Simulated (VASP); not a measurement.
# NaCl (Fm-3m) in VASP: further runs

NaCl is run at these levels: PBEsol, LDA; tasks: single point.

Program: VASP 6.6.1. These are calculated values, not measurements. Logs are shortened: lines on timing, memory, paths and dates and some standing lists are left out, and cuts for length are marked.

### Step 1. The cell of the first run

The structure is cubic, space group Fm-3m (No. 225). The conventional cell has a = 5.605 Å, b = 5.605 Å, c = 5.605 Å, α = 90.00°, β = 90.00°, γ = 90.00°. Within 3.7 Å of Na (site symmetry m-3m) lie 6 Cl at 2.80 Å. Within 3.7 Å of Cl (site symmetry m-3m) lie 6 Na at 2.80 Å.

### Step 2. Single point, PBEsol

INCAR reads:

```
SYSTEM = NaCl
PREC = Accurate
ENCUT = 500
EDIFF = 1E-6
ISMEAR = 0
SIGMA = 0.01
LREAL = .FALSE.
LASPH = .TRUE.
NELM = 120
ALGO = Normal
ISIF = 2
LWAVE = .FALSE.
LCHARG = .TRUE.
GGA = PS
LELF = .TRUE.
LVHAR = .TRUE.
NBANDS = 14
GGA_COMPAT = .FALSE.
```

KPOINTS reads:

```
regular mesh
0
G
  2 2 2
  0 0 0
```

POSCAR reads:

```
NaCl
1.0
    0.0000000000      2.8026988303      2.8026988303
    2.8026988303      0.0000000000      2.8026988303
    2.8026988303      2.8026988303      0.0000000000
Na Cl
1 1
Direct
    0.0000000000      0.0000000000      0.0000000000
    0.5000000000      0.5000000000      0.5000000000
```

Potentials or basis: VASP PAW PBE potentials, release 64 (Na_pv, Cl).

Launch:

```console
cat potpaw_PBE.64/Na_pv/POTCAR potpaw_PBE.64/Cl/POTCAR > POTCAR
mpirun -np 1 vasp_std > vasp.out
```

OUTCAR:

```text
SYSTEM = NaCl
   PREC = Accurate
   ENCUT = 500
   EDIFF = 1E-6
   ISMEAR = 0
   LREAL = .FALSE.
   LASPH = .TRUE.
   NELM = 120
   ISIF = 2
   GGA = PS

 ion  position               nearest neighbor table
   1  0.000  0.000  0.000-
   2  0.500  0.500  0.500-

  LATTYP: Found a face centered cubic cell.
 ALAT       =     5.6053976606

  Lattice vectors:

 A1 = (   0.0000000000,   2.8026988303,   2.8026988303)
 A2 = (   2.8026988303,   0.0000000000,   2.8026988303)
 A3 = (   2.8026988303,   2.8026988303,   0.0000000000)

Analysis of symmetry for initial positions (statically):
[... 5 lines left out ...]
 face centered cubic supercell.

 Subroutine GETGRP returns: Found 48 space group operations
 (whereof 48 operations were pure point group operations)
 out of a pool of 48 trial point group operations.

The static configuration has the point symmetry O_h .

Analysis of symmetry for dynamics (positions and initial velocities):
[... 5 lines left out ...]
 face centered cubic supercell.

 Subroutine GETGRP returns: Found 48 space group operations
 (whereof 48 operations were pure point group operations)
 out of a pool of 48 trial point group operations.

The dynamic configuration has the point symmetry O_h .

 Subroutine INISYM returns: Found 48 space group operations
 (whereof 48 operations are pure point group operations),
 and found     1 'primitive' translations

----------------------------------------------------------------------------------------

                                     Primitive cell

  volume of cell :      44.0311

  direct lattice vectors                    reciprocal lattice vectors
     0.000000000  2.802698830  2.802698830    -0.178399475  0.178399475  0.178399475
     2.802698830  0.000000000  2.802698830     0.178399475 -0.178399475  0.178399475
     2.802698830  2.802698830  0.000000000     0.178399475  0.178399475 -0.178399475

  length of vectors
     3.963614697  3.963614697  3.963614697     0.308996955  0.308996955  0.308996955

  position of ions in fractional coordinates (direct lattice)
     0.000000000  0.000000000  0.000000000
     0.500000000  0.500000000  0.500000000

  ion indices of the primitive-cell ions
   primitive index   ion index
                 1           1
                 2           2

----------------------------------------------------------------------------------------

 KPOINTS: regular mesh

Automatic generation of k-mesh.
 Grid dimensions read from file:
 generate k-points for:    2    2    2

 Generating k-lattice:

  Cartesian coordinates                     Fractional coordinates (reciprocal lattice)
    -0.089199738  0.089199738  0.089199738     0.500000000  0.000000000  0.000000000
     0.089199738 -0.089199738  0.089199738     0.000000000  0.500000000  0.000000000
     0.089199738  0.089199738 -0.089199738     0.000000000  0.000000000  0.500000000

  Length of vectors
     0.154498477  0.154498477  0.154498477

  Shift w.r.t. Gamma in fractional coordinates (k-lattice)
     0.000000000  0.000000000  0.000000000

 Subroutine IBZKPT returns following result:
 ===========================================

 Found      3 irreducible k-points:

 Following reciprocal coordinates:
            Coordinates               Weight
  0.000000  0.000000  0.000000      1.000000
  0.500000  0.000000  0.000000      4.000000
  0.500000  0.500000  0.000000      3.000000
   k-points           NKPTS =      3   k-points in BZ     NKDIM =      3   number of bands    NBANDS=     14
   number of dos      NEDOS =    301   number of ions     NIONS =      2
   total plane-waves  NPLWV =  27000
   dimension x,y,z NGX =    30 NGY =   30 NGZ =   30
   dimension x,y,z NGXF=    60 NGYF=   60 NGZF=   60
   ions per type =               1   1
   NGX,Y,Z   is equivalent  to a cutoff of  12.58, 12.58, 12.58 a.u.
   NGXF,Y,Z  is equivalent  to a cutoff of  25.17, 25.17, 25.17 a.u.
 SYSTEM =  NaCl
   PREC   = accura    normal or accurate (medium, high low for compatibility)
   ISTART =      0    job   : 0-new  1-cont  2-samecut
   ICHARG =      2    charge: 1-file 2-atom 10-const
   ISPIN  =      1    spin polarized calculation?
   LNONCOLLINEAR =      F non collinear calculations
   LSORBIT =      F    spin-orbit coupling
   LASPH  =      T    aspherical Exc in radial PAW
   ENCUT  =  500.0 eV  36.75 Ry    6.06 a.u.   7.23  7.23  7.23*2*pi/ulx,y,z
   NELM   =    120;   NELMIN=  2; NELMDL= -5     # of ELM steps
   EDIFF  = 0.1E-05   stopping-criterion for ELM
   LREAL  =      F    real-space projection
   EDIFFG = 0.1E-04   stopping-criterion for IOM
   NSW    =      0    number of steps for IOM
   IBRION =     -1    ionic relax: 0-MD 1-quasi-New 2-CG
   NFREE  =      0    steps in history (QN), initial steepest desc. (CG)
   ISIF   =      2    stress and relaxation
   ISYM   =      2    0-nonsym 1-usesym 2-fastsym
   POTIM  = 0.5000    time-step for ionic-motion
   TEBEG  =    0.0;   TEEND  =   0.0 temperature during run
   PSTRESS=    0.0 pullay stress
   NELECT =      14.0000    total number of electrons
   NUPDOWN=      -1.0000    fix difference up-down
   EMIN   =  10.00;   EMAX   =-10.00  energy-range for DOS
   EFERMI =   0.00;   METHOD = LEGACY
   ISMEAR =     0;   SIGMA  =   0.01  broadening in eV -4-tet -1-fermi 0-gaus
   EFERMI_NEDOS =   21; number of points for ismear=-14 and -15
   IALGO  =     38    algorithm
   IMIX   =      4    mixing-type and parameters
     AMIX     =   0.40;   BMIX     =  1.00
     AMIX_MAG =   1.60;   BMIX_MAG =  1.00
  volume/ion in A,a.u.               =      22.02       148.57
  Fermi-wavevector in a.u.,A,eV,Ry     =   1.117372  2.111527 16.987145  1.248520
  Thomas-Fermi vector in A             =   2.253994
   LORBIT       =      0    0 simple, 1 ext, 2 COOP (PROOUT), +10 PAW based schemes
   GGA     = PS    functional components
   LHFCALC =     F    Hartree Fock is set to
   AEXX    =    0.0000 exact exchange contribution
   IVDW    =     0    specifies the selected vdW correction
   LEPSILON=     F    determine dielectric tensor
   LRPA    =     F    only Hartree local field effects (RPA)
 non-spin polarized calculation
 Gauss-broadening in eV      SIGMA  =   0.01
  energy-cutoff  :      500.00
  volume of cell :       44.03
 maximum number of plane-waves:      1139
 NGX is ok and might be reduce to    30
   NGX = 15   NGY = 15   NGZ = 15

 number of electron      14.0000003 magnetization

 Free energy of the ion-electron system (eV)
  ---------------------------------------------------
  ext. energy  EPLUGINS =         0.00000000
  ---------------------------------------------------
  free energy    TOTEN  =        -6.71422051 eV

  energy without entropy =       -6.71422051  energy(sigma->0) =       -6.71422051

 E-fermi :  -0.4109     XC(G=0):  -8.3444

 val. band max:       -0.4959407936   @ k =   0.0000   0.0000   0.0000
 cond. band min:       4.4216284346   @ k =   0.0000   0.0000   0.0000
 fundamental gap:      4.9175692282
 Fermi energy:        -0.4108694604

 k-point     1 :       0.0000    0.0000    0.0000
  band No.  band energies     occupation
      1     -21.3753      2.00000
      2     -21.3753      2.00000
      3     -21.3753      2.00000
      4     -13.1615      2.00000
      5      -0.4959      2.00000
      6      -0.4959      2.00000
      7      -0.4959      2.00000
      8       4.4216      0.00000
      9      10.4196      0.00000
     10      10.4196      0.00000
     11      10.4196      0.00000
     12      12.6618      0.00000
     13      12.6618      0.00000
     14      14.1066      0.00000

 k-point     2 :       0.5000    0.0000    0.0000
  band No.  band energies     occupation
      1     -21.4076      2.00000
      2     -21.3776      2.00000
      3     -21.3776      2.00000
      4     -12.7889      2.00000
      5      -2.5632      2.00000
      6      -0.7805      2.00000
      7      -0.7805      2.00000
      8       6.5264      0.00000
      9      10.1042      0.00000
     10      10.2971      0.00000
     11      10.2971      0.00000
     12      14.3314      0.00000
     13      15.6595      0.00000
     14      15.6595      0.00000

 k-point     3 :       0.5000    0.5000    0.0000
  band No.  band energies     occupation
      1     -21.3976      2.00000
      2     -21.3842      2.00000
      3     -21.3842      2.00000
      4     -12.7370      2.00000
      5      -2.2819      2.00000
      6      -1.1368      2.00000
      7      -1.1368      2.00000
      8       6.8614      0.00000
      9       7.2900      0.00000
     10      10.7322      0.00000
     11      14.1950      0.00000
     12      14.1950      0.00000
     13      14.7426      0.00000
     14      16.5498      0.00000

------------------------ aborting loop because EDIFF is reached ----------------------------------------

  FORCE on cell =-STRESS in cart. coord.  units (eV):
  Direction    XX          YY          ZZ          XY          YZ          ZX
  --------------------------------------------------------------------------------------
  -------------------------------------------------------------------------------------
  Total        0.5943638      0.5943638      0.5943638      0.0000000     -0.0000000     -0.0000000
  in kB       21.6273663     21.6273663     21.6273663      0.0000000     -0.0000000     -0.0000000
  external PRESSURE =      21.6273663 kB  Pullay stress =       0.0000000 kB

 VOLUME and BASIS-vectors are now :
 -----------------------------------------------------------------------------
  energy-cutoff  :      500.00
  volume of cell :       44.03
      direct lattice vectors                 reciprocal lattice vectors
     0.000000000  2.802698830  2.802698830    -0.178399475  0.178399475  0.178399475
     2.802698830  0.000000000  2.802698830     0.178399475 -0.178399475  0.178399475
     2.802698830  2.802698830  0.000000000     0.178399475  0.178399475 -0.178399475

 POSITION                                       TOTAL-FORCE (eV/Angst)
 -----------------------------------------------------------------------------------
      0.00000      0.00000      0.00000        -0.000000      0.000000      0.000000
      2.80270      2.80270      2.80270         0.000000     -0.000000     -0.000000
 -----------------------------------------------------------------------------------
    total drift:                               -0.000000      0.000000      0.000000

  FREE ENERGIE OF THE ION-ELECTRON SYSTEM (eV)
  ---------------------------------------------------
  free  energy   TOTEN  =        -6.7142205050 eV

  energy  without entropy=       -6.7142205050  energy(sigma->0) =       -6.71422051
```

Run time: 5.1 s. Hardware: 1 thread of Intel Xeon Platinum 8488C (Sapphire Rapids), shared host; peak memory 0.15 GiB.

Results:

```yaml
Free_energy: -6.7142 eV
Pressure: 2.2 GPa
Band_gap_on_the_k_mesh: 4.92 eV, direct
```

Levels at points of the mesh, in eV from the valence-band top:
```
           k point  band 3  band 4  band 5  band 6  band 7  band 8  band 9  band 10  band 11  band 12
(0.00, 0.00, 0.00)  -20.88  -12.67    0.00    0.00    0.00    4.92   10.92    10.92    10.92    13.16
(0.50, 0.00, 0.00)  -20.88  -12.29   -2.07   -0.28   -0.28    7.02   10.60    10.79    10.79    14.83
(0.50, 0.50, 0.00)  -20.89  -12.24   -1.79   -0.64   -0.64    7.36    7.79    11.23    14.69    14.69
```

Caveat: the k points lie up to 0.97 Å⁻¹ apart; the PAW data sets were made with another functional, which shifts forces and pressure a little. As with any semilocal functional, this PBEsol gap is likely too small.

### Step 3. Single point, LDA

INCAR reads:

```
  PREC = Accurate
  ENCUT = 500
  EDIFF = 1E-6
  ISMEAR = 0
  SIGMA = 0.01
  LREAL = F
  LASPH = T
  NELM = 120
  ALGO = Normal
  ISIF = 2
  LWAVE = F
  LCHARG = T
  LELF = T
  LVHAR = T
  NBANDS = 14
  GGA_COMPAT = F
```

KPOINTS reads:

```
regular mesh
0
Gamma
  4 4 4
```

POSCAR is that of step 2.

Potentials or basis: VASP PAW LDA potentials, release 64 (Na_pv, Cl).

Launch:

```console
cat potpaw_LDA.64/Na_pv/POTCAR potpaw_LDA.64/Cl/POTCAR > POTCAR
mpirun -np 1 vasp_std > vasp.out
```

OUTCAR:

```text
PREC = Accurate
   ENCUT = 500
   EDIFF = 1E-6
   ISMEAR = 0
   LREAL = F
   LASPH = T
   NELM = 120
   ISIF = 2

 ion  position               nearest neighbor table
   1  0.000  0.000  0.000-
   2  0.500  0.500  0.500-

  LATTYP: Found a face centered cubic cell.
 ALAT       =     5.6053976606

  Lattice vectors:

 A1 = (   0.0000000000,   2.8026988303,   2.8026988303)
 A2 = (   2.8026988303,   0.0000000000,   2.8026988303)
 A3 = (   2.8026988303,   2.8026988303,   0.0000000000)

Analysis of symmetry for initial positions (statically):
[... 5 lines left out ...]
 face centered cubic supercell.

 Subroutine GETGRP returns: Found 48 space group operations
 (whereof 48 operations were pure point group operations)
 out of a pool of 48 trial point group operations.

The static configuration has the point symmetry O_h .

Analysis of symmetry for dynamics (positions and initial velocities):
[... 5 lines left out ...]
 face centered cubic supercell.

 Subroutine GETGRP returns: Found 48 space group operations
 (whereof 48 operations were pure point group operations)
[... 140 lines left out ...]

 k-point     1 :       0.0000    0.0000    0.0000
  band No.  band energies     occupation
      1     -21.5870      2.00000
      2     -21.5870      2.00000
      3     -21.5870      2.00000
      4     -13.4648      2.00000
      5      -0.8381      2.00000
      6      -0.8381      2.00000
      7      -0.8381      2.00000
      8       3.9278      0.00000
      9      10.0241      0.00000
     10      10.0241      0.00000
     11      10.0241      0.00000
     12      12.2781      0.00000
     13      12.2781      0.00000
     14      13.6788      0.00000
[... 105 lines left out ...]
      1     -21.6033      2.00000
      2     -21.6033      2.00000
      3     -21.5988      2.00000
      4     -13.0185      2.00000
      5      -2.1227      2.00000
      6      -2.1227      2.00000
      7      -1.6572      2.00000
      8       7.7282      0.00000
      9       8.5834      0.00000
     10       8.5834      0.00000
     11      10.2378      0.00000
     12      14.6389      0.00000
     13      14.6389      0.00000
     14      15.3533      0.00000

------------------------ aborting loop because EDIFF is reached ----------------------------------------

  FORCE on cell =-STRESS in cart. coord.  units (eV):
  Direction    XX          YY          ZZ          XY          YZ          ZX
  --------------------------------------------------------------------------------------
  -------------------------------------------------------------------------------------
  Total       -0.5603398     -0.5603398     -0.5603398      0.0000000      0.0000000     -0.0000000
  in kB      -20.3893219    -20.3893219    -20.3893219      0.0000000      0.0000000     -0.0000000
  external PRESSURE =     -20.3893219 kB  Pullay stress =       0.0000000 kB

 VOLUME and BASIS-vectors are now :
 -----------------------------------------------------------------------------
  energy-cutoff  :      500.00
  volume of cell :       44.03
      direct lattice vectors                 reciprocal lattice vectors
     0.000000000  2.802698830  2.802698830    -0.178399475  0.178399475  0.178399475
     2.802698830  0.000000000  2.802698830     0.178399475 -0.178399475  0.178399475
     2.802698830  2.802698830  0.000000000     0.178399475  0.178399475 -0.178399475

 POSITION                                       TOTAL-FORCE (eV/Angst)
 -----------------------------------------------------------------------------------
      0.00000      0.00000      0.00000        -0.000000     -0.000000      0.000000
      2.80270      2.80270      2.80270         0.000000      0.000000      0.000000
 -----------------------------------------------------------------------------------
    total drift:                               -0.000000      0.000000      0.000000

  FREE ENERGIE OF THE ION-ELECTRON SYSTEM (eV)
  ---------------------------------------------------
  free  energy   TOTEN  =        -7.3650887398 eV

  energy  without entropy=       -7.3650887398  energy(sigma->0) =       -7.36508874
```

It took 5.2 s on 1 thread of Intel Xeon Platinum 8488C (Sapphire Rapids), shared host; peak memory 0.13 GiB.

What came out:

```yaml
Free_energy: -7.3651 eV
Pressure: -2.0 GPa
Band_gap_on_the_k_mesh: 4.77 eV, direct
```

Caveat: the k points lie up to 0.49 Å⁻¹ apart.

### Step 4. Single point, LDA

INCAR reads:

```
SYSTEM = NaCl
PREC = Accurate
ENCUT = 500
EDIFF = 1E-6
ISMEAR = 0
SIGMA = 0.01
LREAL = .FALSE.
LASPH = .TRUE.
NELM = 120
ALGO = Normal
ISIF = 2
LWAVE = .FALSE.
LCHARG = .FALSE.
GGA = CA
NBANDS = 14
GGA_COMPAT = .FALSE.
```

KPOINTS reads:

```
regular mesh
0
G
  4 4 4
  0 0 0
```

POSCAR is that of step 3.

Launch:

```console
cat potpaw_LDA.64/Na_pv/POTCAR potpaw_LDA.64/Cl/POTCAR > POTCAR
mpirun -np 1 vasp_std > vasp.out
```

Run time: 6.2 s. Hardware: 1 thread of Intel Xeon Platinum 8488C (Sapphire Rapids), shared host; peak memory 0.14 GiB.

The run converged. Its results:

```yaml
Free_energy: -7.3651 eV
Pressure: -2.0 GPa
Band_gap_on_the_k_mesh: 4.77 eV, direct
```

Levels at points of the mesh, in eV from the valence-band top:
```
           k point  band 4  band 5  band 6  band 7  band 8  band 9  band 10  band 11
(0.00, 0.00, 0.00)  -12.63    0.00    0.00    0.00    4.77   10.86    10.86    10.86
(0.50, 0.00, 0.00)  -12.25   -2.08   -0.29   -0.29    6.92   10.41    10.72    10.72
(0.50, 0.50, 0.00)  -12.20   -1.79   -0.64   -0.64    7.22    7.72    11.06    14.49
```

Caveat: the k points lie up to 0.49 Å⁻¹ apart. A hybrid or GW would open this gap; LDA tends to underestimate it.
